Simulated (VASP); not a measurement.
Write the native input for VASP 6.6.1 that does the following.

* Task: relaxation of cell and atoms
* Functional: PBEsol
* Potentials or basis: VASP PAW PBE potentials, release 64 (Ta_pv, N)
* Cutoff: 600 eV
* k mesh: 10 × 10 × 6
* Occupations: fermi-dirac, width 0.05 eV
* Spin: no spin polarisation
* Hubbard terms: Ta d U = 8.0 eV
* Dipole correction: no
* Further INCAR settings: ALGO = Normal; EDIFF = 1e-06; IBRION = 2; EDIFFG = -0.01; NSW = 60; ISIF = 3

The structure of Ta2N lies in POSCAR:

```
Ta2N
1.0
    3.1128615060      0.0000000000      0.0000000000
   -1.5564307530      2.6958171426      0.0000000000
    0.0000000000      0.0000000000      4.8698410000
Ta N
2 1
Direct
    0.3333333333      0.6666666667      0.2547110000
    0.6666666667      0.3333333333      0.7452890000
    0.0000000000      0.0000000000      0.0000000000
```

One way to write it, as run:

INCAR

```
PREC = Accurate
ENCUT = 600
EDIFF = 1E-6
ISMEAR = -1
SIGMA = 0.05
LREAL = F
LASPH = T
NELM = 150
ALGO = Normal
ISIF = 3
LWAVE = F
LCHARG = F
LMAXMIX = 4
LDAU = T
LDAUTYPE = 2
LDAUL = 2 -1
LDAUU = 8 0
LDAUJ = 0 0
LDAUPRINT = 1
GGA = PS
IBRION = 2
NSW = 60
EDIFFG = -0.01
```

KPOINTS

```
Automatic mesh
0
Gamma
  10 10 6
```

Potentials or basis: VASP PAW PBE potentials, release 64 (Ta_pv, N).

Run with:

```bash
$ cat potpaw_PBE.64/Ta_pv/POTCAR potpaw_PBE.64/N/POTCAR > POTCAR
$ mpirun -np 1 vasp_std > vasp.out
```

It gave:

The relaxed volume is 14.29 Å³/atom, the relaxed cell is a = 3.105 Å, b = 3.105 Å, c = 5.137 Å, α = 90.00°, β = 90.00°, γ = 120.00° and the space group after relaxing (to 0.1 Å) is P-3m1 (No. 164). The energy gained by relaxing is 48.3 meV/atom. The ionic steps are 10 and the pressure after relaxing is 0.0 GPa. The band gap on the k mesh is zero (an odd number of electrons rules out a gap without spin polarisation).

Caveat: the PAW data sets were made with another functional, which shifts forces and pressure a little; spin-orbit coupling is left out, which moves the levels of the heavy elements; U without spin polarisation on a metal has little footing.

Wall time 3.2 min on 1 thread of Intel(R) Xeon(R) 6975P-C (Granite Rapids), on a shared host, peak memory 0.24 GiB.
